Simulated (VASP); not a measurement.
# Si4N in VASP: single point with PBE+D3(BJ)

Aim: the single point of Si4N with PBE+D3(BJ).

Everything below comes from runs of VASP 6.6.1. Logs are shortened: lines on timing, memory, paths and dates and some standing lists are left out, and cuts for length are marked.

### Step 1. The cell of the first run

The cell holds a slab with vacuum, 10 atoms: a = 7.695 Å, b = 7.695 Å, c = 18.471 Å, α = 90.00°, β = 90.00°, γ = 120.00°.

### Step 2. Single point, PBE+D3(BJ)

The input, INCAR:

```
PREC     = Accurate       # precision mode
ENCUT    = 520            # plane-wave cutoff, eV
EDIFF    = 1E-6           # SCF threshold, eV
ISMEAR   = 0              # smearing method
SIGMA    = 0.1            # smearing width, eV
LREAL    = F              # projectors in reciprocal space
LASPH    = T              # aspherical terms in the spheres
NELM     = 120            # most SCF steps
ALGO     = Normal         # electronic algorithm
ISIF     = 2              # what is computed and relaxed
LWAVE    = F              # write WAVECAR
LCHARG   = F              # write CHGCAR
LDIPOL   = T            
IDIPOL   = 3            
DIPOL    = 0.5 0.5 0.271
GGA      = PE             # functional
IVDW     = 12             # dispersion correction
NBANDS   = 32             # bands
GGA_COMPAT= F            
NELMDL   = -8
```

The input, KPOINTS:

```
Automatic mesh
0
Gamma
  6 6 1
```

The input, POSCAR:

```
Si4N
1.0
    7.6950509495      0.0000000000      0.0000000000
   -3.8475254748      6.6641096057      0.0000000000
    0.0000000000      0.0000000000     18.4707979143
Si N
8 2
Direct
    0.1666666667      0.3333333333      0.2420468209
    0.1666666667      0.8333333333      0.2420468209
    0.6666666667      0.3333333333      0.2420468209
    0.6666666667      0.8333333333      0.2420468209
    0.3333333333      0.1666666667      0.2165580512
    0.3333333333      0.6666666667      0.2165580512
    0.8333333333      0.1666666667      0.2165580512
    0.8333333333      0.6666666667      0.2165580512
    0.7087341721      0.7912658279      0.4369490669
    0.7912658279      0.7087341721      0.4369490669
```

Potentials or basis: VASP PAW PBE potentials, release 64 (Si, N).

Launch:

```bash
$ cat potpaw_PBE.64/Si/POTCAR potpaw_PBE.64/N/POTCAR > POTCAR
$ mpirun -np 1 vasp_std > vasp.out
```

OUTCAR:

```text
PREC = Accurate
   ENCUT = 520
   EDIFF = 1E-6
   ISMEAR = 0
   LREAL = F
   LASPH = T
   NELM = 120
   ISIF = 2
   GGA = PE
   IVDW = 12
   NELMDL = -8
 IVDW          = 12

 ion  position               nearest neighbor table
   1  0.167  0.333  0.242-   5 2.27   7 2.27   6 2.27
   2  0.167  0.833  0.242-   6 2.27   8 2.27   5 2.27
   3  0.667  0.333  0.242-   7 2.27   5 2.27   8 2.27
   4  0.667  0.833  0.242-   8 2.27   6 2.27   7 2.27
   5  0.333  0.167  0.217-   1 2.27   3 2.27   2 2.27
   6  0.333  0.667  0.217-   2 2.27   4 2.27   1 2.27
   7  0.833  0.167  0.217-   3 2.27   1 2.27   4 2.27
   8  0.833  0.667  0.217-   4 2.27   2 2.27   3 2.27
   9  0.709  0.791  0.437-  10 1.10
  10  0.791  0.709  0.437-   9 1.10

  LATTYP: Found a hexagonal cell.
 ALAT       =     7.6950509495
 C/A-ratio  =     2.4003477086

  Lattice vectors:

 A1 = (   7.6950509495,   0.0000000000,   0.0000000000)
 A2 = (  -3.8475254748,   6.6641096057,   0.0000000000)
 A3 = (   0.0000000000,   0.0000000000,  18.4707979143)

Analysis of symmetry for initial positions (statically):
=====================================================================
 Subroutine PRICEL returns:
 Original cell was already a primitive cell.

 Routine SETGRP: Setting up the symmetry group for a
 hexagonal supercell.

 Subroutine GETGRP returns: Found  2 space group operations
 (whereof  1 operations were pure point group operations)
 out of a pool of 24 trial point group operations.

The static configuration has the point symmetry C_1 .
 The point group associated with its full space group is C_1h.

Analysis of symmetry for dynamics (positions and initial velocities):
=====================================================================
 Subroutine PRICEL returns:
 Original cell was already a primitive cell.

 Routine SETGRP: Setting up the symmetry group for a
 hexagonal supercell.

 Subroutine GETGRP returns: Found  2 space group operations
 (whereof  1 operations were pure point group operations)
 out of a pool of 24 trial point group operations.

The dynamic configuration has the point symmetry C_1 .
 The point group associated with its full space group is C_1h.

 Subroutine INISYM returns: Found  2 space group operations
 (whereof  1 operations are pure point group operations),
 and found     1 'primitive' translations

----------------------------------------------------------------------------------------

                                     Primitive cell

  volume of cell :     947.1948

  direct lattice vectors                    reciprocal lattice vectors
     7.695050949  0.000000000  0.000000000     0.129953655  0.075028778  0.000000000
    -3.847525475  6.664109606  0.000000000     0.000000000  0.150057556  0.000000000
     0.000000000  0.000000000 18.470797914     0.000000000  0.000000000  0.054139513

  length of vectors
     7.695050949  7.695050950 18.470797914     0.150057556  0.150057556  0.054139513

  position of ions in fractional coordinates (direct lattice)
     0.166666667  0.333333333  0.242046821
     0.166666667  0.833333333  0.242046821
     0.666666667  0.333333333  0.242046821
     0.666666667  0.833333333  0.242046821
     0.333333333  0.166666667  0.216558051
     0.333333333  0.666666667  0.216558051
     0.833333333  0.166666667  0.216558051
     0.833333333  0.666666667  0.216558051
     0.708734172  0.791265828  0.436949067
     0.791265828  0.708734172  0.436949067

  ion indices of the primitive-cell ions
   primitive index   ion index
                 1           1
                 2           2
                 3           3
                 4           4
                 5           5
                 6           6
                 7           7
                 8           8
                 9           9
                10          10

----------------------------------------------------------------------------------------

 KPOINTS: Automatic mesh

Automatic generation of k-mesh.
 Grid dimensions read from file:
 generate k-points for:    6    6    1

 Generating k-lattice:

  Cartesian coordinates                     Fractional coordinates (reciprocal lattice)
     0.021658943  0.012504796  0.000000000     0.166666667  0.000000000  0.000000000
     0.000000000  0.025009593  0.000000000     0.000000000  0.166666667  0.000000000
     0.000000000  0.000000000  0.054139513     0.000000000  0.000000000  1.000000000

  Length of vectors
     0.025009593  0.025009593  0.054139513

  Shift w.r.t. Gamma in fractional coordinates (k-lattice)
     0.000000000  0.000000000  0.000000000

 Subroutine IBZKPT returns following result:
 ===========================================

 Found     13 irreducible k-points:

 Following reciprocal coordinates:
            Coordinates               Weight
  0.000000  0.000000  0.000000      1.000000
  0.166667  0.000000  0.000000      4.000000
 -0.166667  0.166667  0.000000      2.000000
  0.333333  0.000000  0.000000      4.000000
 -0.333333  0.333333  0.000000      2.000000
  0.500000  0.000000  0.000000      2.000000
  0.500000  0.500000  0.000000      1.000000
  0.166667  0.166667  0.000000      2.000000
 -0.166667  0.333333  0.000000      4.000000
  0.333333  0.166667  0.000000      4.000000
 -0.166667  0.500000  0.000000      4.000000
  0.500000  0.333333  0.000000      4.000000
  0.333333  0.333333  0.000000      2.000000
   k-points           NKPTS =     13   k-points in BZ     NKDIM =     13   number of bands    NBANDS=     32
   number of dos      NEDOS =    301   number of ions     NIONS =     10
   total plane-waves  NPLWV = 504000
   dimension x,y,z NGX =    60 NGY =   60 NGZ =  140
   dimension x,y,z NGXF=   120 NGYF=  120 NGZF=  280
   ions per type =               8   2
   NGX,Y,Z   is equivalent  to a cutoff of  12.96, 12.96, 12.60 a.u.
   NGXF,Y,Z  is equivalent  to a cutoff of  25.93, 25.93, 25.20 a.u.
 SYSTEM =  unknown system
   PREC   = accura    normal or accurate (medium, high low for compatibility)
   ISTART =      0    job   : 0-new  1-cont  2-samecut
   ICHARG =      2    charge: 1-file 2-atom 10-const
   ISPIN  =      1    spin polarized calculation?
   LNONCOLLINEAR =      F non collinear calculations
   LSORBIT =      F    spin-orbit coupling
   LASPH  =      T    aspherical Exc in radial PAW
   ENCUT  =  520.0 eV  38.22 Ry    6.18 a.u.  14.31 14.31 34.34*2*pi/ulx,y,z
   NELM   =    120;   NELMIN=  2; NELMDL= -8     # of ELM steps
   EDIFF  = 0.1E-05   stopping-criterion for ELM
   LREAL  =      F    real-space projection
[... 7 lines left out ...]
   TEBEG  =    0.0;   TEEND  =   0.0 temperature during run
   PSTRESS=    0.0 pullay stress
   NELECT =      42.0000    total number of electrons
   NUPDOWN=      -1.0000    fix difference up-down
   EMIN   =  10.00;   EMAX   =-10.00  energy-range for DOS
   EFERMI =   0.00;   METHOD = LEGACY
   ISMEAR =     0;   SIGMA  =   0.10  broadening in eV -4-tet -1-fermi 0-gaus
   EFERMI_NEDOS =   21; number of points for ismear=-14 and -15
   IALGO  =     38    algorithm
   IMIX   =      4    mixing-type and parameters
     AMIX     =   0.40;   BMIX     =  1.00
     AMIX_MAG =   1.60;   BMIX_MAG =  1.00
  volume/ion in A,a.u.               =      94.72       639.20
  Fermi-wavevector in a.u.,A,eV,Ry     =   0.579444  1.094990  4.568229  0.335755
  Thomas-Fermi vector in A             =   1.623154
   LORBIT       =      0    0 simple, 1 ext, 2 COOP (PROOUT), +10 PAW based schemes
   GGA     = PE    functional components
   LHFCALC =     F    Hartree Fock is set to
   AEXX    =    0.0000 exact exchange contribution
   IVDW    =    12    specifies the selected vdW correction
   LEPSILON=     F    determine dielectric tensor
   LRPA    =     F    only Hartree local field effects (RPA)
 non-spin polarized calculation
 Gauss-broadening in eV      SIGMA  =   0.10
  energy-cutoff  :      520.00
  volume of cell :      947.19
 maximum number of plane-waves:     25529
 NGX is ok and might be reduce to    60
   NGX = 29   NGY = 29   NGZ = 69

 dipolmoment           0.000000      0.000000      0.000035 electrons x Angstroem

 number of electron      42.0000001 magnetization

 dipolmoment           0.000000      0.000000     -0.004998 electrons x Angstroem

 Free energy of the ion-electron system (eV)
  ---------------------------------------------------
  ext. energy  EPLUGINS =         0.00000000
  ---------------------------------------------------
  free energy    TOTEN  =       -54.89111137 eV

  energy without entropy =      -54.88486428  energy(sigma->0) =      -54.88798782

 E-fermi :  -2.6325     XC(G=0):  -2.6969

 val. band max:       -2.6383990118   @ k =   0.3333   0.3333   0.0000
 cond. band min:      -2.6266256171   @ k =   0.3333   0.3333   0.0000
 fundamental gap:      0.0117733947
 Fermi energy:        -2.6325123144

 k-point     1 :       0.0000    0.0000    0.0000
  band No.  band energies     occupation
      1     -26.4351      2.00000
      2     -13.7364      2.00000
      3     -11.5265      2.00000
      4     -11.4843      2.00000
      5     -11.4803      2.00000
      6     -11.4571      2.00000
[... 24 lines left out ...]
     31       0.0332      0.00000
     32       0.4108      0.00000

 k-point     2 :       0.1667    0.0000    0.0000
  band No.  band energies     occupation
      1     -26.4351      2.00000
      2     -13.6545      2.00000
      3     -11.8596      2.00000
      4     -11.5527      2.00000
      5     -11.5336      2.00000
      6     -11.4815      2.00000
[... 24 lines left out ...]
     31       0.0721      0.00000
     32       0.5159      0.00000
[... 348 lines left out ...]
     31       1.2196      0.00000
     32       1.5902      0.00000

 k-point    13 :       0.3333    0.3333    0.0000
  band No.  band energies     occupation
      1     -26.4351      2.00000
      2     -12.7754      2.00000
      3     -12.7738      2.00000
      4     -12.7720      2.00000
      5     -11.5030      2.00000
      6     -10.4465      2.00000
[... 24 lines left out ...]
     31       0.9963      0.00000
     32       1.0024      0.00000

------------------------ aborting loop because EDIFF is reached ----------------------------------------

 vacuum level on the upper side and lower side of the slab       (xc-potential included)        -0.021        -0.004

 Edisp (eV)   -1.63537

 E8    (eV) :    -0.7090

  FORCE on cell =-STRESS in cart. coord.  units (eV):
  Direction    XX          YY          ZZ          XY          YZ          ZX
  --------------------------------------------------------------------------------------
  -------------------------------------------------------------------------------------
  Total       1.56404     0.37010    -0.04708    -1.03398    -0.01890     0.03273
  in kB       2.64557     0.62603    -0.07964    -1.74897    -0.03197     0.05537
  external pressure =        1.06 kB  Pullay stress =        0.00 kB

 VOLUME and BASIS-vectors are now :
 -----------------------------------------------------------------------------
  energy-cutoff  :      520.00
  volume of cell :      947.19
      direct lattice vectors                 reciprocal lattice vectors
     7.695050949  0.000000000  0.000000000     0.129953655  0.075028778  0.000000000
    -3.847525475  6.664109606  0.000000000     0.000000000  0.150057556  0.000000000
     0.000000000  0.000000000 18.470797914     0.000000000  0.000000000  0.054139513

 POSITION                                       TOTAL-FORCE (eV/Angst)
 -----------------------------------------------------------------------------------
      0.00000      2.22137      4.47080        -0.003342      0.001929      0.004707
     -1.92376      5.55342      4.47080        -0.013216     -0.005376      0.009358
      3.84753      2.22137      4.47080        -0.001953      0.014133      0.009358
      1.92376      5.55342      4.47080        -0.011212      0.006473     -0.042630
      1.92376      1.11068      4.00000         0.001517     -0.000876      0.008514
     -0.00000      4.44274      4.00000         0.011067      0.000952      0.008774
      5.77129      1.11068      4.00000         0.004709     -0.010060      0.008774
      3.84753      4.44274      4.00000         0.000941     -0.000543     -0.019020
      2.40933      5.27308      8.07080        -1.848667      1.067328     -0.002060
      3.36196      4.72308      8.07080         1.860156     -1.073962      0.014226
 -----------------------------------------------------------------------------------
    total drift:                               -0.000020      0.000012      0.000159

  FREE ENERGIE OF THE ION-ELECTRON SYSTEM (eV)
  ---------------------------------------------------
  free  energy   TOTEN  =       -56.5264803624 eV

  energy  without entropy=      -56.5202332749  energy(sigma->0) =      -56.52335682

 vacuum level on the upper side and lower side of the slab         1.938         1.955
```

Wall time 23 min (1 thread of Oxide Virtual Turin-like, shared host); peak memory 1.1 GiB.

What came out:

```yaml
Free_energy: -56.5265 eV
Largest_force: 2.148 eV/Å
Band_gap_on_the_k_mesh: 0.01 eV
Dispersion_energy_per_atom: -0.164 eV
```

Forces in eV/Å, atoms in the order of the input:
```
Si  -0.003  0.002  0.005
Si  -0.013 -0.005  0.009
Si  -0.002  0.014  0.009
Si  -0.011  0.006 -0.043
Si   0.002 -0.001  0.009
Si   0.011  0.001  0.009
Si   0.005 -0.010  0.009
Si   0.001 -0.001 -0.019
N   -1.849  1.067 -0.002
N    1.860 -1.074  0.014
```

Caveat: the standard files for N, O and F lose accuracy on very short bonds.
